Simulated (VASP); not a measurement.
# SiC3 (Pm-3m) in VASP: single point with revPBE

Aim: the single point of SiC3 with revPBE.

Program: VASP 6.6.1. These are calculated values, not measurements. Logs are shortened: lines on timing, memory, paths and dates and some standing lists are left out, and cuts for length are marked.

## (1) The cell of the first run

It takes space group Pm-3m (No. 221, cubic). The conventional cell has a = 3.202 Å, b = 3.202 Å, c = 3.202 Å, α = 90.00°, β = 90.00°, γ = 90.00°. Si (site symmetry m-3m) has 12 C at 2.26 Å within 3.0 Å. C (site symmetry 4/mmm) has 4 Si at 2.26 Å and 8 C at 2.26 Å within 3.0 Å.

## (2) Single point, revPBE

INCAR reads:

```
  PREC = Accurate
  ENCUT = 600
  EDIFF = 1E-6
  ISMEAR = 0
  SIGMA = 0.1
  LREAL = False
  LASPH = True
  NELM = 120
  ALGO = Normal
  ISIF = 2
  LWAVE = False
  LCHARG = True
  GGA = RE
  LELF = True
  LVHAR = True
  NBANDS = 16
  GGA_COMPAT = False
```

KPOINTS reads:

```
Automatic mesh
0
Gamma
  14 14 14
```

POSCAR reads:

```
SiC3
1.0
    3.2021239026      0.0000000000      0.0000000000
    0.0000000000      3.2021239026      0.0000000000
    0.0000000000      0.0000000000      3.2021239026
Si C
1 3
Direct
    0.0000000000      0.0000000000      0.0000000000
    0.5000000000      0.0000000000      0.5000000000
    0.0000000000      0.5000000000      0.5000000000
    0.5000000000      0.5000000000      0.0000000000
```

Potentials or basis: VASP PAW PBE potentials, release 64 (Si, C).

On the command line:

```bash
$ cat potpaw_PBE.64/Si/POTCAR potpaw_PBE.64/C/POTCAR > POTCAR
$ mpirun -np 1 vasp_std > vasp.out
```

OUTCAR:

```text
PREC = Accurate
   ENCUT = 600
   EDIFF = 1E-6
   ISMEAR = 0
   LREAL = False
   LASPH = True
   NELM = 120
   ISIF = 2
   GGA = RE

 ion  position               nearest neighbor table
   1  0.000  0.000  0.000-   2 2.26   3 2.26   4 2.26   2 2.26   3 2.26   3 2.26   4 2.26   3 2.26
                             2 2.26   4 2.26   2 2.26   4 2.26
   2  0.500  0.000  0.500-   1 2.26   1 2.26   1 2.26   1 2.26
   3  0.000  0.500  0.500-   1 2.26   1 2.26   1 2.26   1 2.26
   4  0.500  0.500  0.000-   1 2.26   1 2.26   1 2.26   1 2.26

  LATTYP: Found a simple cubic cell.
 ALAT       =     3.2021239026

  Lattice vectors:

 A1 = (   3.2021239026,   0.0000000000,   0.0000000000)
 A2 = (   0.0000000000,   3.2021239026,   0.0000000000)
 A3 = (   0.0000000000,   0.0000000000,   3.2021239026)

Analysis of symmetry for initial positions (statically):
=====================================================================
 Subroutine PRICEL returns:
 Original cell was already a primitive cell.

 Routine SETGRP: Setting up the symmetry group for a
 simple cubic supercell.

 Subroutine GETGRP returns: Found 48 space group operations
 (whereof 48 operations were pure point group operations)
 out of a pool of 48 trial point group operations.

The static configuration has the point symmetry O_h .

Analysis of symmetry for dynamics (positions and initial velocities):
=====================================================================
 Subroutine PRICEL returns:
 Original cell was already a primitive cell.

 Routine SETGRP: Setting up the symmetry group for a
 simple cubic supercell.

 Subroutine GETGRP returns: Found 48 space group operations
 (whereof 48 operations were pure point group operations)
 out of a pool of 48 trial point group operations.

The dynamic configuration has the point symmetry O_h .

 Subroutine INISYM returns: Found 48 space group operations
 (whereof 48 operations are pure point group operations),
 and found     1 'primitive' translations

----------------------------------------------------------------------------------------

                                     Primitive cell

  volume of cell :      32.8333

  direct lattice vectors                    reciprocal lattice vectors
     3.202123903  0.000000000  0.000000000     0.312292725  0.000000000  0.000000000
     0.000000000  3.202123903  0.000000000     0.000000000  0.312292725  0.000000000
     0.000000000  0.000000000  3.202123903     0.000000000  0.000000000  0.312292725

  length of vectors
     3.202123903  3.202123903  3.202123903     0.312292725  0.312292725  0.312292725

  position of ions in fractional coordinates (direct lattice)
     0.000000000  0.000000000  0.000000000
     0.500000000  0.000000000  0.500000000
     0.000000000  0.500000000  0.500000000
     0.500000000  0.500000000  0.000000000

  ion indices of the primitive-cell ions
   primitive index   ion index
                 1           1
                 2           2
                 3           3
                 4           4

----------------------------------------------------------------------------------------

 KPOINTS: Automatic mesh

Automatic generation of k-mesh.
 Grid dimensions read from file:
 generate k-points for:   14   14   14

 Generating k-lattice:

  Cartesian coordinates                     Fractional coordinates (reciprocal lattice)
     0.022306623  0.000000000  0.000000000     0.071428571  0.000000000  0.000000000
     0.000000000  0.022306623  0.000000000     0.000000000  0.071428571  0.000000000
     0.000000000  0.000000000  0.022306623     0.000000000  0.000000000  0.071428571

  Length of vectors
     0.022306623  0.022306623  0.022306623

  Shift w.r.t. Gamma in fractional coordinates (k-lattice)
     0.000000000  0.000000000  0.000000000

 Subroutine IBZKPT returns following result:
 ===========================================

 Found    120 irreducible k-points:

 Following reciprocal coordinates:
            Coordinates               Weight
  0.000000  0.000000  0.000000      1.000000
  0.071429  0.000000  0.000000      6.000000
  0.142857  0.000000  0.000000      6.000000
  0.214286  0.000000  0.000000      6.000000
  0.285714  0.000000  0.000000      6.000000
  0.357143  0.000000  0.000000      6.000000
[... 16 lines left out ...]
  0.285714  0.214286  0.000000     24.000000
  0.357143  0.214286  0.000000     24.000000
 [... further k-points ...]
   k-points           NKPTS =    120   k-points in BZ     NKDIM =    120   number of bands    NBANDS=     16
   number of dos      NEDOS =    301   number of ions     NIONS =      4
   total plane-waves  NPLWV =  21952
   dimension x,y,z NGX =    28 NGY =   28 NGZ =   28
   dimension x,y,z NGXF=    56 NGYF=   56 NGZF=   56
   ions per type =               1   3
   NGX,Y,Z   is equivalent  to a cutoff of  14.54, 14.54, 14.54 a.u.
   NGXF,Y,Z  is equivalent  to a cutoff of  29.07, 29.07, 29.07 a.u.
 SYSTEM =  unknown system
   PREC   = accura    normal or accurate (medium, high low for compatibility)
   ISTART =      0    job   : 0-new  1-cont  2-samecut
   ICHARG =      2    charge: 1-file 2-atom 10-const
   ISPIN  =      1    spin polarized calculation?
   LNONCOLLINEAR =      F non collinear calculations
   LSORBIT =      F    spin-orbit coupling
   LASPH  =      T    aspherical Exc in radial PAW
   ENCUT  =  600.0 eV  44.10 Ry    6.64 a.u.   6.40  6.40  6.40*2*pi/ulx,y,z
   NELM   =    120;   NELMIN=  2; NELMDL= -5     # of ELM steps
   EDIFF  = 0.1E-05   stopping-criterion for ELM
   LREAL  =      F    real-space projection
   EDIFFG = 0.1E-04   stopping-criterion for IOM
   NSW    =      0    number of steps for IOM
   IBRION =     -1    ionic relax: 0-MD 1-quasi-New 2-CG
   NFREE  =      0    steps in history (QN), initial steepest desc. (CG)
   ISIF   =      2    stress and relaxation
   ISYM   =      2    0-nonsym 1-usesym 2-fastsym
   POTIM  = 0.5000    time-step for ionic-motion
   TEBEG  =    0.0;   TEEND  =   0.0 temperature during run
   PSTRESS=    0.0 pullay stress
   NELECT =      16.0000    total number of electrons
   NUPDOWN=      -1.0000    fix difference up-down
   EMIN   =  10.00;   EMAX   =-10.00  energy-range for DOS
   EFERMI =   0.00;   METHOD = LEGACY
   ISMEAR =     0;   SIGMA  =   0.10  broadening in eV -4-tet -1-fermi 0-gaus
   EFERMI_NEDOS =   21; number of points for ismear=-14 and -15
   IALGO  =     38    algorithm
   IMIX   =      4    mixing-type and parameters
     AMIX     =   0.40;   BMIX     =  1.00
     AMIX_MAG =   1.60;   BMIX_MAG =  1.00
  volume/ion in A,a.u.               =       8.21        55.39
  Fermi-wavevector in a.u.,A,eV,Ry     =   1.288279  2.434495 22.581093  1.659664
  Thomas-Fermi vector in A             =   2.420243
   LORBIT       =      0    0 simple, 1 ext, 2 COOP (PROOUT), +10 PAW based schemes
   GGA     = RE    functional components
   LHFCALC =     F    Hartree Fock is set to
   AEXX    =    0.0000 exact exchange contribution
   IVDW    =     0    specifies the selected vdW correction
   LEPSILON=     F    determine dielectric tensor
   LRPA    =     F    only Hartree local field effects (RPA)
 non-spin polarized calculation
 Gauss-broadening in eV      SIGMA  =   0.10
  energy-cutoff  :      600.00
  volume of cell :       32.83
 maximum number of plane-waves:      1112
 NGX is ok and might be reduce to    28

 number of electron      16.0000000 magnetization

 Free energy of the ion-electron system (eV)
  ---------------------------------------------------
  ext. energy  EPLUGINS =         0.00000000
  ---------------------------------------------------
  free energy    TOTEN  =       -19.22038111 eV

  energy without entropy =      -19.21288864  energy(sigma->0) =      -19.21663487

 E-fermi :   9.9150     XC(G=0): -12.5114

 val. band max:        9.8902060487   @ k =   0.2143   0.0714   0.0000
 cond. band min:       9.9253126090   @ k =   0.4286   0.4286   0.1429
 fundamental gap:      0.0351065604
 Fermi energy:         9.9150136478

 k-point     1 :       0.0000    0.0000    0.0000
  band No.  band energies     occupation
      1      -8.4649      2.00000
      2       2.9755      2.00000
      3       2.9755      2.00000
      4       3.2206      2.00000
      5       3.2206      2.00000
      6       3.2206      2.00000
[... 8 lines left out ...]
     15      19.6522      0.00000
     16      21.1462      0.00000

 k-point     2 :       0.0714    0.0000    0.0000
  band No.  band energies     occupation
      1      -8.4002      2.00000
      2       1.7695      2.00000
      3       3.0188      2.00000
      4       3.2828      2.00000
      5       3.2828      2.00000
      6       4.2865      2.00000
[... 8 lines left out ...]
     15      19.9164      0.00000
     16      20.6124      0.00000

 k-point     3 :       0.1429    0.0000    0.0000
  band No.  band energies     occupation
      1      -8.2060      2.00000
      2       0.4175      2.00000
      3       3.1470      2.00000
      4       3.4689      2.00000
      5       3.4689      2.00000
      6       5.2216      2.00000
[... 8 lines left out ...]
     15      20.0521      0.00000
     16      20.0521      0.00000

 k-point     4 :       0.2143    0.0000    0.0000
  band No.  band energies     occupation
      1      -7.8831      2.00000
      2      -0.9022      2.00000
      3       3.3519      2.00000
      4       3.7769      2.00000
      5       3.7769      2.00000
      6       5.9257      2.00000
[... 8 lines left out ...]
     15      19.4969      0.00000
     16      19.4969      0.00000
[... 324 lines left out ...]
 k-point    22 :       0.2143    0.2143    0.0000
  band No.  band energies     occupation
      1      -7.3042      2.00000
      2      -0.7306      2.00000
      3       0.0943      2.00000
      4       4.3275      2.00000
      5       4.8707      2.00000
      6       6.8592      2.00000
[... 8 lines left out ...]
     15      17.6267      0.00000
     16      20.3186      0.00000

 k-point    23 :       0.2857    0.2143    0.0000
  band No.  band energies     occupation
      1      -6.8564      2.00000
      2      -1.6648      2.00000
      3       0.1955      2.00000
      4       4.6856      2.00000
      5       4.7478      2.00000
      6       6.3009      2.00000
[... 8 lines left out ...]
     15      17.0051      0.00000
     16      20.1538      0.00000

 k-point    24 :       0.3571    0.2143    0.0000
  band No.  band energies     occupation
      1      -6.2851      2.00000
      2      -2.7712      2.00000
      3       0.6578      2.00000
      4       4.0029      2.00000
      5       5.2736      2.00000
      6       6.3744      2.00000
[... 8 lines left out ...]
     15      16.7362      0.00000
     16      19.6999      0.00000

 [... further k-points ...]
[... 5 lines left out ...]
  --------------------------------------------------------------------------------------
  -------------------------------------------------------------------------------------
  Total        0.3800165      0.3800165      0.3800165      0.0000000     -0.0000000      0.0000000
  in kB       18.5437963     18.5437963     18.5437963      0.0000000     -0.0000000      0.0000000
  external PRESSURE =      18.5437963 kB  Pullay stress =       0.0000000 kB

 VOLUME and BASIS-vectors are now :
 -----------------------------------------------------------------------------
  energy-cutoff  :      600.00
  volume of cell :       32.83
      direct lattice vectors                 reciprocal lattice vectors
     3.202123903  0.000000000  0.000000000     0.312292725  0.000000000  0.000000000
     0.000000000  3.202123903  0.000000000     0.000000000  0.312292725  0.000000000
     0.000000000  0.000000000  3.202123903     0.000000000  0.000000000  0.312292725

 POSITION                                       TOTAL-FORCE (eV/Angst)
 -----------------------------------------------------------------------------------
      0.00000      0.00000      0.00000         0.000000      0.000000      0.000000
      1.60106      0.00000      1.60106         0.000000      0.000000      0.000000
      0.00000      1.60106      1.60106         0.000000      0.000000      0.000000
      1.60106      1.60106      0.00000         0.000000      0.000000      0.000000
 -----------------------------------------------------------------------------------
    total drift:                                0.000000      0.000000      0.000000

  FREE ENERGIE OF THE ION-ELECTRON SYSTEM (eV)
  ---------------------------------------------------
  free  energy   TOTEN  =       -19.2203811079 eV

  energy  without entropy=      -19.2128886375  energy(sigma->0) =      -19.21663487
```

Wall time 62 s (1 thread of Intel Xeon (Emerald Rapids), shared host); peak memory 0.19 GiB.

What came out:

- Free energy: -19.2204 eV
- Pressure: 1.9 GPa
- Band gap on the k mesh: zero (bands 8 and 9 overlap by 3.44 eV)

Levels at points of the mesh, in eV from the Fermi level:
```csv
k point,band 6,band 7,band 8,band 9,band 10,band 11
"(0.00, 0.00, 0.00)",-6.69,-1.45,1.19,1.19,1.19,3.62
"(0.50, 0.00, 0.00)",-3.19,-3.19,-2.26,-2.26,0.03,3.64
"(0.50, 0.50, 0.00)",-1.77,-1.14,-0.82,-0.82,-0.69,2.62
"(0.50, 0.50, 0.50)",-8.81,-8.13,-5.59,4.99,4.99,4.99
```

Caveat: the PAW data sets were made with another functional, which shifts forces and pressure a little.

The gap in the log of VASP goes by the Fermi energy; the results here count the filled bands.